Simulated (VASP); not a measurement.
# Fe2Co3 (P6_3/mmc) in VASP: notebook

The runs below take Fe2Co3 through single point, relaxation of cell and atoms, with PBE.

Program: VASP 6.6.1. These are calculated values, not measurements. Logs are shortened: lines on timing, memory, paths and dates and some standing lists are left out, and cuts for length are marked.

## Step 1: The cell of the first run

Symmetry: P6_3/mmc, No. 194, hexagonal system. Conventional cell: a = 2.509 Å, b = 2.509 Å, c = 19.830 Å, α = 90.00°, β = 90.00°, γ = 120.00°. Within 3.2 Å of Fe (site symmetry 3m) lie 3 Co at 2.46 Å and 9 Fe at 2.46 to 2.51 Å. Within 3.2 Å of Co (site symmetry 3m) lie 3 Fe at 2.46 Å and 9 Co at 2.46 to 2.51 Å. Co (site symmetry -6m2) has 12 Co at 2.46 to 2.51 Å within 3.2 Å.

## Step 2: Single point, PBE, collinear spin, ferrimagnetic start

Contents of INCAR:

```
SYSTEM = Fe2Co3
  PREC = Accurate
  ENCUT = 520
  EDIFF = 1E-7
  ISMEAR = 0
  SIGMA = 0.1
  LREAL = .FALSE.
  LASPH = .TRUE.
  NELM = 150
  ALGO = Fast
  ISIF = 2
  LWAVE = .FALSE.
  LCHARG = .FALSE.
  ISPIN = 2
  MAGMOM = -4 -4 4 4 3 3 -3 3 -3 3
  LORBIT = 11
  LMAXMIX = 4
  GGA = PE
  NBANDS = 58
```

Contents of KPOINTS:

```
Automatic mesh
0
G
  6 6 1
  0 0 0
```

Contents of POSCAR:

```
Fe2Co3
1.0
    2.5088583700      0.0000000000      0.0000000000
   -1.2544291900      2.1727350800      0.0000000000
    0.0000000000      0.0000000000     19.8302355100
Fe Co
4 6
Direct
    0.3333333300      0.6666666700      0.0500000000
    0.3333333300      0.6666666700      0.4500000000
    0.6666666700      0.3333333300      0.9500000000
    0.6666666700      0.3333333300      0.5500000000
    0.3333333300      0.6666666700      0.6500000000
    0.3333333300      0.6666666700      0.8500000000
    0.3333333300      0.6666666700      0.2500000000
    0.6666666700      0.3333333300      0.7500000000
    0.6666666700      0.3333333300      0.1500000000
    0.6666666700      0.3333333300      0.3500000000
```

Potentials or basis: VASP PAW PBE potentials, release 64 (Fe, Co).

The run is started by

```
$ cat potpaw_PBE.64/Fe/POTCAR potpaw_PBE.64/Co/POTCAR > POTCAR
$ mpirun -np 1 vasp_std > vasp.out
```

OUTCAR:

```text
SYSTEM = Fe2Co3
   PREC = Accurate
   ENCUT = 520
   EDIFF = 1E-7
   ISMEAR = 0
   LREAL = .FALSE.
   LASPH = .TRUE.
   NELM = 150
   ISIF = 2
   ISPIN = 2
   LORBIT = 11
   GGA = PE

 ion  position               nearest neighbor table
   1  0.333  0.667  0.050-   3 2.46   9 2.46   3 2.46   9 2.46   3 2.46   9 2.46
   2  0.333  0.667  0.450-   4 2.46  10 2.46   4 2.46  10 2.46   4 2.46  10 2.46
   3  0.667  0.333  0.950-   1 2.46   6 2.46   1 2.46   6 2.46   1 2.46   6 2.46
   4  0.667  0.333  0.550-   2 2.46   5 2.46   2 2.46   5 2.46   2 2.46   5 2.46
   5  0.333  0.667  0.650-   4 2.46   8 2.46   4 2.46   8 2.46   4 2.46   8 2.46
   6  0.333  0.667  0.850-   3 2.46   8 2.46   3 2.46   8 2.46   3 2.46   8 2.46
   7  0.333  0.667  0.250-   9 2.46  10 2.46   9 2.46  10 2.46   9 2.46  10 2.46
   8  0.667  0.333  0.750-   5 2.46   6 2.46   5 2.46   6 2.46   5 2.46   6 2.46
   9  0.667  0.333  0.150-   1 2.46   7 2.46   1 2.46   7 2.46   1 2.46   7 2.46
  10  0.667  0.333  0.350-   2 2.46   7 2.46   2 2.46   7 2.46   2 2.46   7 2.46

  LATTYP: Found a hexagonal cell.
 ALAT       =     2.5088583700
 C/A-ratio  =     7.9040872722

  Lattice vectors:

 A1 = (   2.5088583700,   0.0000000000,   0.0000000000)
 A2 = (  -1.2544291900,   2.1727350800,   0.0000000000)
 A3 = (   0.0000000000,   0.0000000000,  19.8302355100)

Analysis of symmetry for initial positions (statically):
=====================================================================
 Subroutine PRICEL returns:
 Original cell was already a primitive cell.

 Routine SETGRP: Setting up the symmetry group for a
 hexagonal supercell.

 Subroutine GETGRP returns: Found 24 space group operations
 (whereof 12 operations were pure point group operations)
 out of a pool of 24 trial point group operations.

The static configuration has the point symmetry D_3d.
 The point group associated with its full space group is D_6h.

Analysis of symmetry for dynamics (positions and initial velocities):
=====================================================================
 Subroutine PRICEL returns:
 Original cell was already a primitive cell.

 Routine SETGRP: Setting up the symmetry group for a
 hexagonal supercell.

 Subroutine GETGRP returns: Found 24 space group operations
 (whereof 12 operations were pure point group operations)
 out of a pool of 24 trial point group operations.

The dynamic configuration has the point symmetry D_3d.
 The point group associated with its full space group is D_6h.

Analysis of structural, dynamic, and magnetic symmetry:
=====================================================================
 Subroutine PRICEL returns:
 Original cell was already a primitive cell.

 Routine SETGRP: Setting up the symmetry group for a
 hexagonal supercell.

 Subroutine GETGRP returns: Found  6 space group operations
 (whereof  6 operations were pure point group operations)
 out of a pool of 24 trial point group operations.

The overall configuration has the point symmetry C_3v.

 Subroutine INISYM returns: Found  6 space group operations
 (whereof  6 operations are pure point group operations),
 and found     1 'primitive' translations

----------------------------------------------------------------------------------------

                                     Primitive cell

  volume of cell :     108.0963

  direct lattice vectors                    reciprocal lattice vectors
     2.508858370  0.000000000  0.000000000     0.398587665  0.230124697  0.000000000
    -1.254429190  2.172735080  0.000000000     0.000000000  0.460249392  0.000000000
     0.000000000  0.000000000 19.830235510     0.000000000  0.000000000  0.050428045

  length of vectors
     2.508858370  2.508858370 19.830235510     0.460249392  0.460249392  0.050428045

  position of ions in fractional coordinates (direct lattice)
     0.333333330  0.666666670  0.050000000
     0.333333330  0.666666670  0.450000000
     0.666666670  0.333333330  0.950000000
     0.666666670  0.333333330  0.550000000
     0.333333330  0.666666670  0.650000000
     0.333333330  0.666666670  0.850000000
     0.333333330  0.666666670  0.250000000
     0.666666670  0.333333330  0.750000000
     0.666666670  0.333333330  0.150000000
     0.666666670  0.333333330  0.350000000

[... 60 lines left out ...]
   ISPIN  =      2    spin polarized calculation?
   LNONCOLLINEAR =      F non collinear calculations
   LSORBIT =      F    spin-orbit coupling
   LASPH  =      T    aspherical Exc in radial PAW
   ENCUT  =  520.0 eV  38.22 Ry    6.18 a.u.   4.66  4.66 36.87*2*pi/ulx,y,z
   NELM   =    150;   NELMIN=  2; NELMDL= -5     # of ELM steps
   EDIFF  = 0.1E-06   stopping-criterion for ELM
   LREAL  =      F    real-space projection
   EDIFFG = 0.1E-05   stopping-criterion for IOM
   NSW    =      0    number of steps for IOM
   IBRION =     -1    ionic relax: 0-MD 1-quasi-New 2-CG
   NFREE  =      0    steps in history (QN), initial steepest desc. (CG)
   ISIF   =      2    stress and relaxation
   ISYM   =      2    0-nonsym 1-usesym 2-fastsym
   POTIM  = 0.5000    time-step for ionic-motion
   TEBEG  =    0.0;   TEEND  =   0.0 temperature during run
   PSTRESS=    0.0 pullay stress
   NELECT =      86.0000    total number of electrons
   NUPDOWN=      -1.0000    fix difference up-down
   EMIN   =  10.00;   EMAX   =-10.00  energy-range for DOS
   EFERMI =   0.00;   METHOD = LEGACY
   ISMEAR =     0;   SIGMA  =   0.10  broadening in eV -4-tet -1-fermi 0-gaus
   EFERMI_NEDOS =   21; number of points for ismear=-14 and -15
   IALGO  =     68    algorithm
   IMIX   =      4    mixing-type and parameters
     AMIX     =   0.40;   BMIX     =  1.00
     AMIX_MAG =   1.60;   BMIX_MAG =  1.00
  volume/ion in A,a.u.               =      10.81        72.95
  Fermi-wavevector in a.u.,A,eV,Ry     =   1.516948  2.866616 31.308795  2.301131
  Thomas-Fermi vector in A             =   2.626269
   LORBIT       =     11    0 simple, 1 ext, 2 COOP (PROOUT), +10 PAW based schemes
   GGA     = PE    functional components
   LHFCALC =     F    Hartree Fock is set to
   AEXX    =    0.0000 exact exchange contribution
   IVDW    =     0    specifies the selected vdW correction
   LEPSILON=     F    determine dielectric tensor
   LRPA    =     F    only Hartree local field effects (RPA)
 spin polarized calculation
 RMM-DIIS sequential band-by-band and
 Gauss-broadening in eV      SIGMA  =   0.10
  energy-cutoff  :      520.00
  volume of cell :      108.10
 maximum number of plane-waves:      2929
 NGX is ok and might be reduce to    20

 number of electron      85.9999987 magnetization       0.0014246

 number of electron      85.9999987 magnetization      -0.0011663

 Free energy of the ion-electron system (eV)
  ---------------------------------------------------
  ext. energy  EPLUGINS =         0.00000000
  ---------------------------------------------------
  free energy    TOTEN  =       -74.75892453 eV

  energy without entropy =      -74.71367443  energy(sigma->0) =      -74.73629948

 E-fermi :   8.7500     XC(G=0): -13.4217

 val. band max:        8.7346346760   @ k =   0.1667   0.1667   0.0000
 cond. band min:       8.7711445473   @ k =   0.3333   0.3333   0.0000
 fundamental gap:      0.0365098713
 Fermi energy:         8.7500024580

 spin component 1

 k-point     1 :       0.0000    0.0000    0.0000
  band No.  band energies     occupation
      1      -0.1013      1.00000
      2       0.2604      1.00000
      3       0.3808      1.00000
      4       1.4725      1.00000
      5       1.5163      1.00000
      6       2.9726      1.00000
[... 395 lines left out ...]
     54      14.3380      0.00000
     55      14.3551      0.00000
 Fermi energy:         8.7500024580

 spin component 2

 k-point     1 :       0.0000    0.0000    0.0000
  band No.  band energies     occupation
      1      -0.1015      1.00000
      2       0.2603      1.00000
      3       0.3806      1.00000
      4       1.4723      1.00000
      5       1.5161      1.00000
      6       2.9725      1.00000
[... 395 lines left out ...]
     54      14.3379      0.00000
     55      14.3551      0.00000
 [bands above 55 left out]

------------------------ aborting loop because EDIFF is reached ----------------------------------------

  FORCE on cell =-STRESS in cart. coord.  units (eV):
  Direction    XX          YY          ZZ          XY          YZ          ZX
  --------------------------------------------------------------------------------------
  -------------------------------------------------------------------------------------
  Total       -2.3599139     -2.3599139      4.0291957      0.0000000      0.0000000     -0.0000000
  in kB      -34.9780789    -34.9780788     59.7197739      0.0000001      0.0000000     -0.0000000
  external PRESSURE =      -3.4121280 kB  Pullay stress =       0.0000000 kB

 VOLUME and BASIS-vectors are now :
 -----------------------------------------------------------------------------
  energy-cutoff  :      520.00
  volume of cell :      108.10
      direct lattice vectors                 reciprocal lattice vectors
     2.508858370  0.000000000  0.000000000     0.398587665  0.230124697  0.000000000
    -1.254429190  2.172735080  0.000000000     0.000000000  0.460249392  0.000000000
     0.000000000  0.000000000 19.830235510     0.000000000  0.000000000  0.050428045

 POSITION                                       TOTAL-FORCE (eV/Angst)
 -----------------------------------------------------------------------------------
     -0.00000      1.44849      0.99151        -0.000000     -0.000000     -0.370506
     -0.00000      1.44849      8.92361        -0.000000      0.000000      0.371070
      1.25443      0.72425     18.83872        -0.000000     -0.000000      0.370037
      1.25443      0.72425     10.90663         0.000000     -0.000000     -0.370589
     -0.00000      1.44849     12.88965         0.000000     -0.000000      0.089447
     -0.00000      1.44849     16.85570         0.000000      0.000000     -0.089158
     -0.00000      1.44849      4.95756        -0.000000      0.000000     -0.000340
      1.25443      0.72425     14.87268        -0.000000      0.000000      0.000046
      1.25443      0.72425      2.97454        -0.000000     -0.000000      0.089687
      1.25443      0.72425      6.94058        -0.000000      0.000000     -0.089694
 -----------------------------------------------------------------------------------
    total drift:                               -0.000000      0.000000      0.000019

  FREE ENERGIE OF THE ION-ELECTRON SYSTEM (eV)
  ---------------------------------------------------
  free  energy   TOTEN  =       -74.7589245269 eV

  energy  without entropy=      -74.7136744334  energy(sigma->0) =      -74.73629948

 total charge

# of ion       s       p       d       tot
------------------------------------------
    1        0.510   0.565   6.277   7.352
    2        0.510   0.565   6.276   7.352
    3        0.510   0.565   6.277   7.352
    4        0.510   0.565   6.277   7.352
    5        0.495   0.530   7.283   8.308
    6        0.495   0.530   7.283   8.308
    7        0.489   0.525   7.262   8.275
    8        0.489   0.525   7.262   8.275
    9        0.495   0.530   7.283   8.308
   10        0.495   0.530   7.283   8.308
--------------------------------------------------
tot          5.001   5.429  68.762  79.193

 magnetization (x)

# of ion       s       p       d       tot
------------------------------------------
    1       -0.001   0.014  -1.668  -1.655
    2       -0.001   0.014  -1.667  -1.654
    3        0.001  -0.015   1.668   1.655
    4        0.001  -0.015   1.668   1.654
    5       -0.013  -0.053   1.549   1.483
    6       -0.013  -0.053   1.549   1.483
    7        0.017   0.055  -1.700  -1.628
    8       -0.017  -0.055   1.700   1.628
    9        0.013   0.053  -1.549  -1.483
   10        0.013   0.053  -1.549  -1.483
--------------------------------------------------
tot         -0.000  -0.000  -0.000  -0.000
```

Wall time 4.9 min (1 thread of Intel Xeon 6975P-C (Granite Rapids), shared host); peak memory 0.31 GiB.

Results:

* Free energy: -74.7589 eV
* Pressure: -0.3 GPa
* Largest force: 0.371 eV/Å
* Band gap on the k mesh: zero (filled and empty bands overlap)
* Net moment: 0.00 μB per cell
* Site moments: Fe -1.66, -1.65, +1.66, +1.65; Co +1.48, -1.63, +1.63, -1.48 (each value once) μB
* Valence electrons inside the program's atomic spheres: Fe 7.35; Co 8.31, 8.28 (each value once)

Forces on the atoms (eV/Å):
```
Fe   0.000  0.000 -0.371
Fe   0.000  0.000  0.371
Fe   0.000  0.000  0.370
Fe   0.000  0.000 -0.371
Co   0.000  0.000  0.089
Co   0.000  0.000 -0.089
Co   0.000  0.000  0.000
Co   0.000  0.000  0.000
Co   0.000  0.000  0.090
Co   0.000  0.000 -0.090
```

Levels at points of the mesh, in eV from the Fermi level:
Spin up:
```
           k point  band 40  band 41  band 42  band 43  band 44  band 45  band 46  band 47  band 48  band 49
(0.00, 0.00, 0.00)    -0.88    -0.80    -0.80    -0.79    -0.73    -0.73    -0.45    -0.45    -0.33    -0.33
(0.50, 0.00, 0.00)     0.07     0.35     0.49     0.61     1.01     1.18     1.18     1.23     1.23     1.26
```
Spin down:
| k point | band 41 | band 42 | band 43 | band 44 | band 45 | band 46 | band 47 | band 48 |
| --- | --- | --- | --- | --- | --- | --- | --- | --- |
| (0.00, 0.00, 0.00) | -0.80 | -0.80 | -0.79 | -0.73 | -0.73 | -0.45 | -0.45 | -0.33 |
| (0.50, 0.00, 0.00) | 0.35 | 0.49 | 0.61 | 1.01 | 1.18 | 1.18 | 1.23 | 1.23 |

Caveat: the k points lie up to 0.48 Å⁻¹ apart, too coarse for converged energies and pressures of a metal.

(Part 1 of 3 ends here.)

The gap in the log of VASP goes by the Fermi energy; the results here count the filled bands.